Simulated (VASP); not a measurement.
# Cu (P6_3/mmc) in VASP: elastic constants with PBEsol

Aim: the elastic constants of Cu with PBEsol.

Everything below comes from runs of VASP 6.6.1. Logs are shortened: lines on timing, memory, paths and dates and some standing lists are left out, and cuts for length are marked.

**1. The cell of the first run**

Symmetry: P6_3/mmc, No. 194, hexagonal system. The conventional cell has a = 2.503 Å, b = 2.503 Å, c = 4.105 Å, α = 90.00°, β = 90.00°, γ = 120.00°. Within 3.3 Å of Cu (site symmetry -6m2) lie 12 Cu at 2.50 to 2.51 Å.

This isn't the form of Cu at room conditions, which is fcc.

**2. Elastic constants, PBEsol**

INCAR

```
ALGO = Normal ; EDIFF = 1E-8
ENCUT = 600 ; GGA = PS
IBRION = 6 ; ISIF = 3
ISMEAR = -1 ; LASPH = True
LCHARG = False ; LREAL = False
LWAVE = False ; NBANDS = 18
NELM = 100 ; NFREE = 2
NSW = 1 ; POTIM = 0.015
PREC = Accurate ; SIGMA = 0.15
```

KPOINTS

```
k-points
0
Gamma
  18 18 10
```

POSCAR

```
Cu
1.0
    2.5029533435      0.0000000000      0.0000000000
   -1.2514766718      2.1676211800      0.0000000000
    0.0000000000      0.0000000000      4.1049717965
Cu
2
Direct
    0.3333333333      0.6666666667      0.2500000000
    0.6666666667      0.3333333333      0.7500000000
```

Potentials or basis: VASP PAW PBE potentials, release 64 (Cu).

The run is started by

```console
> cat potpaw_PBE.64/Cu/POTCAR > POTCAR
> mpirun -np 1 vasp_std > vasp.out
```

OUTCAR:

```text
EDIFF = 1E-8
   ENCUT = 600
   GGA = PS
   IBRION = 6
   ISIF = 3
   ISMEAR = -1
   LASPH = True
   LREAL = False
   NELM = 100
   NFREE = 2
   NSW = 1
   POTIM = 0.015
   PREC = Accurate

 ion  position               nearest neighbor table
   1  0.333  0.667  0.250-   2 2.51   2 2.51   2 2.51   2 2.51   2 2.51   2 2.51
   2  0.667  0.333  0.750-   1 2.51   1 2.51   1 2.51   1 2.51   1 2.51   1 2.51

  LATTYP: Found a hexagonal cell.
 ALAT       =     2.5029533435
 C/A-ratio  =     1.6400512647

  Lattice vectors:

 A1 = (   2.5029533435,   0.0000000000,   0.0000000000)
 A2 = (  -1.2514766718,   2.1676211800,   0.0000000000)
 A3 = (   0.0000000000,   0.0000000000,   4.1049717965)

Analysis of symmetry for initial positions (statically):
=====================================================================
 Subroutine PRICEL returns:
 Original cell was already a primitive cell.

 Routine SETGRP: Setting up the symmetry group for a
 hexagonal supercell.

 Subroutine GETGRP returns: Found 24 space group operations
 (whereof 12 operations were pure point group operations)
 out of a pool of 24 trial point group operations.

The static configuration has the point symmetry D_3d.
 The point group associated with its full space group is D_6h.

Analysis of symmetry for dynamics (positions and initial velocities):
=====================================================================
 Subroutine PRICEL returns:
 Original cell was already a primitive cell.

 Routine SETGRP: Setting up the symmetry group for a
 hexagonal supercell.

 Subroutine GETGRP returns: Found 24 space group operations
 (whereof 12 operations were pure point group operations)
 out of a pool of 24 trial point group operations.

The dynamic configuration has the point symmetry D_3d.
 The point group associated with its full space group is D_6h.

 Subroutine INISYM returns: Found 24 space group operations
 (whereof 12 operations are pure point group operations),
 and found     1 'primitive' translations

----------------------------------------------------------------------------------------

                                     Primitive cell

  volume of cell :      22.2713

  direct lattice vectors                    reciprocal lattice vectors
     2.502953344  0.000000000  0.000000000     0.399528023  0.230667611  0.000000000
    -1.251476672  2.167621180  0.000000000     0.000000000  0.461335223  0.000000000
     0.000000000  0.000000000  4.104971797     0.000000000  0.000000000  0.243607033

  length of vectors
     2.502953344  2.502953344  4.104971797     0.461335223  0.461335223  0.243607033

  position of ions in fractional coordinates (direct lattice)
     0.333333333  0.666666667  0.250000000
     0.666666667  0.333333333  0.750000000

  ion indices of the primitive-cell ions
   primitive index   ion index
                 1           1
                 2           2

----------------------------------------------------------------------------------------

 KPOINTS: k-points

Automatic generation of k-mesh.
 Grid dimensions read from file:
 generate k-points for:   18   18   10
[... 110 lines left out ...]
  ---------------------------------------------------
  free energy    TOTEN  =        -8.61680453 eV

  energy without entropy =       -8.56806191  energy(sigma->0) =       -8.59243322

------------------------ aborting loop because EDIFF is reached ----------------------------------------

  FORCE on cell =-STRESS in cart. coord.  units (eV):
  Direction    XX          YY          ZZ          XY          YZ          ZX
  --------------------------------------------------------------------------------------
  -------------------------------------------------------------------------------------
  Total        0.5317958      0.5317958      0.5271468     -0.0000000      0.0000000      0.0000000
  in kB       38.2568453     38.2568453     37.9224021     -0.0000000      0.0000000      0.0000000
  external PRESSURE =      38.1453642 kB  Pullay stress =       0.0000000 kB
[... 89 lines left out ...]
  FREE ENERGIE OF THE ION-ELECTRON SYSTEM (eV)
  ---------------------------------------------------
  free  energy   TOTEN  =        -8.6041533834 eV

  energy  without entropy=       -8.5554142024  energy(sigma->0) =       -8.57978379

[... ionic steps 4 to 14 ...]

--------------------------------------- Ionic step       15  -------------------------------------------

 number of electron      21.9999995 magnetization

------------------------ aborting loop because EDIFF is reached ----------------------------------------
[... 67 lines left out ...]
--------------------------------------- Ionic step       17  -------------------------------------------

 number of electron      21.9999996 magnetization

 Free energy of the ion-electron system (eV)
  ---------------------------------------------------
  ext. energy  EPLUGINS =         0.00000000
  ---------------------------------------------------
  free energy    TOTEN  =        -8.61583611 eV

  energy without entropy =       -8.56710441  energy(sigma->0) =       -8.59147026

 E-fermi :   8.1228     XC(G=0): -13.2551

 val. band max:        8.1194138494   @ k =   0.2778   0.0000   0.3000
 cond. band min:       8.1262219614   @ k =   0.3333   0.0556   0.4000
 fundamental gap:      0.0068081119
 Fermi energy:         8.1228169482

 k-point     1 :       0.0000    0.0000    0.0000
  band No.  band energies     occupation
      1      -1.6985      2.00000
      2       2.6978      2.00000
      3       4.9092      2.00000
      4       4.9911      2.00000
      5       4.9911      2.00000
      6       5.2160      2.00000
[... 481 lines left out ...]
      5       4.8568      2.00000
      6       5.0170      2.00000
[... 10 lines left out ...]
     17      20.8702      0.00000
     18      27.4523      0.00000

 [... further k-points ...]

------------------------ aborting loop because EDIFF is reached ----------------------------------------

  FORCE on cell =-STRESS in cart. coord.  units (eV):
  Direction    XX          YY          ZZ          XY          YZ          ZX
  --------------------------------------------------------------------------------------
  -------------------------------------------------------------------------------------
  Total        0.5337768      0.5337768      0.5319443     -0.0000000      0.0000000     -0.0000000
  in kB       38.3993601     38.3993601     38.2675303     -0.0000000      0.0000000     -0.0000000
  external PRESSURE =      38.3554168 kB  Pullay stress =       0.0000000 kB
[... 17 lines left out ...]
  FREE ENERGIE OF THE ION-ELECTRON SYSTEM (eV)
  ---------------------------------------------------
  free  energy   TOTEN  =        -8.6158361053 eV

  energy  without entropy=       -8.5671044080  energy(sigma->0) =       -8.59147026

 INTERNAL STRAIN TENSORS FROM STRAINED CELLS
 ============================================

 INTERNAL STRAIN TENSOR FOR ION    1 for displacements in x,y,z  (eV/Angst):
          X           Y           Z          XY          YZ          ZX
  --------------------------------------------------------------------------------
  x     0.00000    -0.00000    -0.00000    -2.01071     0.00000     0.00000
  y    -2.00872     1.99981     0.00000     0.00014    -0.00021    -0.00002
  z     0.00000    -0.00000     0.00000     0.00000     0.00396     0.00000

 INTERNAL STRAIN TENSORS FROM DISPLACED ATOMS
 ============================================

 INTERNAL STRAIN TENSOR FOR ION    1 for displacements in x,y,z  (eV/Angst):
          X           Y           Z          XY          YZ          ZX
  --------------------------------------------------------------------------------
  x     0.00000    -0.00000    -0.00000    -2.01221     0.00000     0.00000
  y    -2.01221     2.01221    -0.00000    -0.00000     0.00000     0.00000
  z     0.00000     0.00000     0.00000    -0.00000     0.00000    -0.00000

 INTERNAL STRAIN TENSOR FOR ION    2 for displacements in x,y,z  (eV/Angst):
          X           Y           Z          XY          YZ          ZX
  --------------------------------------------------------------------------------
  x    -0.00000     0.00000     0.00000     2.01221     0.00000     0.00000
  y     2.01221    -2.01221     0.00000     0.00000     0.00000     0.00000
  z     0.00000    -0.00000    -0.00000     0.00000     0.00000     0.00000

 Eigenvectors and eigenvalues of the dynamical matrix
 ----------------------------------------------------

   1 f  =    8.136368 THz    51.122306 2PiTHz  271.400011 cm-1    33.649298 meV
             X         Y         Z           dx          dy          dz
     -0.000000  1.445081  1.026243     0.000000   -0.000000    0.707107
      1.251477  0.722540  3.078729    -0.000000   -0.000000   -0.707107
[... 16 lines left out ...]
   5 f  =    0.000000 THz     0.000000 2PiTHz    0.000001 cm-1     0.000000 meV
             X         Y         Z           dx          dy          dz
     -0.000000  1.445081  1.026243    -0.600511   -0.344954   -0.142806
      1.251477  0.722540  3.078729    -0.600511   -0.344954   -0.142806

   6 f/i=    0.000000 THz     0.000000 2PiTHz    0.000001 cm-1     0.000000 meV
             X         Y         Z           dx          dy          dz
     -0.000000  1.445081  1.026243     0.372092   -0.575131   -0.175420
      1.251477  0.722540  3.078729     0.372092   -0.575131   -0.175420

--------------------------------------------------------------------------------------------------------

 ELASTIC MODULI CONTR FROM IONIC RELAXATION (kBar)
 Direction    XX          YY          ZZ          XY          YZ          ZX
 --------------------------------------------------------------------------------
 XX        -188.9954    188.9954     -0.0000      0.0000      0.0000      0.0000
 YY         188.9954   -188.9954      0.0000      0.0000      0.0000     -0.0000
 ZZ          -0.0000      0.0000     -0.0000     -0.0000      0.0000      0.0000
 XY           0.0000      0.0000     -0.0000   -188.9954      0.0000     -0.0000
 YZ           0.0000      0.0000      0.0000      0.0000      0.0000      0.0000
 ZX           0.0000     -0.0000      0.0000     -0.0000      0.0000     -0.0000
 --------------------------------------------------------------------------------

 TOTAL ELASTIC MODULI (kBar)
 Direction    XX          YY          ZZ          XY          YZ          ZX
 --------------------------------------------------------------------------------
 XX        2659.7950   1599.8216   1078.7195     -0.0000      0.0000     -0.0000
 YY        1599.8216   2659.7950   1078.7195     -0.0000      0.0000     -0.0000
 ZZ        1078.7195   1078.7195   3134.9101     -0.0000     -0.0000      0.0000
 XY          -0.0000     -0.0000     -0.0000    529.9867      0.0000      0.0000
 YZ           0.0000      0.0000     -0.0000     -0.0000    484.1066     -0.0000
 ZX          -0.0000     -0.0000     -0.0000      0.0000     -0.0000    484.1068
 --------------------------------------------------------------------------------
```

Wall time 69 min (1 thread of Oxide Virtual Turin-like, shared host); peak memory 0.74 GiB.

Results:

```yaml
Voigt_bulk_modulus: 181 GPa
Highest_phonon_frequency_at_Γ: 271 cm⁻¹
```

Phonon frequencies in cm⁻¹ (negative: imaginary):
```
              q point        frequencies
(0.000, 0.000, 0.000)  0 0 0 115 115 271
```

Elastic tensor in Voigt notation (GPa, in the Cartesian axes of the cell as first typed):
```
270 164 112   0   0   0
164 270 112   0   0   0
112 112 317   0   0   0
  0   0   0  48   0   0
  0   0   0   0  48   0
  0   0   0   0   0  53
```

Clamped-ion elastic tensor (GPa):
```
289 145 112   0   0   0
145 289 112   0   0   0
112 112 317   0   0   0
  0   0   0  48   0   0
  0   0   0   0  48   0
  0   0   0   0   0  72
```

On the elastic constants: the cell is under a pressure of 3.8 GPa, the mean of the first three numbers on the first "in kB" line of OUTCAR. By convention, VASP's IBRION = 6 tables give the curvature of the energy in logarithmic strain, while the moduli and stability follow from the slopes of stress against strain. In a stressed cell the two differ by the pressure in the nine constants of the upper-left block (C11, C12, …, C33). So 3.8 GPa was added to those nine, and the others, such as C44, are unchanged. That makes C11 270 GPa in place of 266, and the Voigt bulk modulus 181 GPa in place of 177. The table in the OUTCAR excerpt is as VASP printed it.

Caveat: the cell is under stress, which shifts elastic constants; the PAW data sets were made with another functional, which shifts forces and pressure a little.
